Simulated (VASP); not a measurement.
Runs of VASP 6.6.1 on ZnS. The structure is that of space group F-43m (No. 216), or close to it. The cells are those of the table. 

```tsv
task	cell	gap on the mesh (eV)	pressure (GPa)
single point	a = 3.834 Å, angles 60.0°, 2 atoms	(b)	-2.2
single point	a = 3.871 Å, angles 60.0°, 2 atoms	(a)	-4.1
relaxation of cell and atoms	relaxed from a = 3.821 Å, angles 60.0°, 2 atoms	2.71	0.0
single point	a = 3.796 Å, angles 60.0°, 2 atoms	(c)	0.1
single point	a = 3.907 Å, angles 60.0°, 2 atoms	(d)	-5.7
single point	a = 3.758 Å, angles 60.0°, 2 atoms	2.86	2.7
```

Alike in all rows: level r2SCAN+rVV10; potentials or basis VASP PAW PBE potentials, release 64 (Zn, S); no spin polarisation; k mesh 8 × 8 × 8; cutoff (eV) 550; smearing gaussian 0.02 eV.

Fill in the values left out.

(a) 2.45; (b) 2.58; (c) 2.72; (d) 2.32.

Caveats: the PAW data sets were made with another functional, which shifts forces and pressure a little; the cell stands under tension (at least some runs).

Cost: 6 timed runs behind this (inputs of 2 atoms) took 96 s to 7.4 min of wall time each (median 2.5 min), on one MPI rank of various AMD EPYC and Intel Xeon processors. Launch command: `mpirun -np 1 vasp_std > vasp.out`. The hosts were shared, so the times are rough.
